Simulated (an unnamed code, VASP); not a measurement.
# Sb in VASP and in the unnamed code

Contents of INCAR:

```
SYSTEM = Sb
  PREC = Accurate
  ENCUT = 600
  EDIFF = 1E-7
  ISMEAR = 0
  SIGMA = 0.1
  LREAL = .False.
  LASPH = .True.
  NELM = 60
  ALGO = Normal
  ISIF = 3
  LWAVE = .False.
  LCHARG = .False.
  GGA = PS
  IBRION = 2
  NSW = 90
  EDIFFG = -0.04
```

File KPOINTS:

```
regular mesh
0
Gamma
  8 8 8
  0 0 0
```

File POSCAR:

```
Sb
1.0
   -1.7227677635      1.7227677635      2.6209398324
    1.7227677635     -1.7227677635      2.6209398324
    1.7227677635      1.7227677635     -2.6209398324
Sb
1
Direct
    0.0000000000      0.0000000000      0.0000000000
```

Input for the unnamed code:

```yaml
crystal:
  lattice:
    - [-1.7227677635, 1.7227677635, 2.6209398324]
    - [1.7227677635, -1.7227677635, 2.6209398324]
    - [1.7227677635, 1.7227677635, -2.6209398324]
  atoms:
    - { symbol: Sb, position: [0.0, 0.0, 0.0] }
basis:
  ecutwfc: 420
kpoints:
  mp_grid: { grid: [8, 8, 8] }
hamiltonian:
  xc: pbesol
scf:
  occupations: { method: gaussian, width: 0.1 }
  lower_state_search: "off"
output:
  forces: true
  stress: true
  eigenvalues: true
relax:
  adjacent_minimum: "off"
  f_tol: 0.04
  max_steps: 70
  cell: { stress_tol: 0.4 }
```

Alike in both runs: task relaxation of cell and atoms; functional PBEsol; k mesh 8 × 8 × 8; occupations gaussian, width 0.1 eV; no spin polarisation.

```csv
,VASP,unnamed code
version,VASP 6.6.1,unnamed code
potentials or method,"VASP PAW PBE potentials, release 64 (Sb), cutoff 600 eV","scalar-relativistic, plane waves, PAW"
valence electrons in the cell,5,15
```

```csv
,VASP,unnamed code,unnamed code less VASP
"gap on the k mesh at the Fermi level, each at its own relaxed structure (eV)",none,none,-
relaxed volume (Å³/atom),26.33,26.81,+0.482
relaxed cell length with the largest relative difference (Å),3.432,3.582,+0.1499
```

VASP's potentials were made for PBE, not for PBEsol. A gap of «none» marks a metal or a gap that the smearing closes. VASP's potentials hold 5 valence electrons a cell and the unnamed code's 15, so a difference there can come from the potentials and not from the codes.

Spin-orbit coupling is off throughout. Noted on VASP's run: the volume moved by over 15 %.
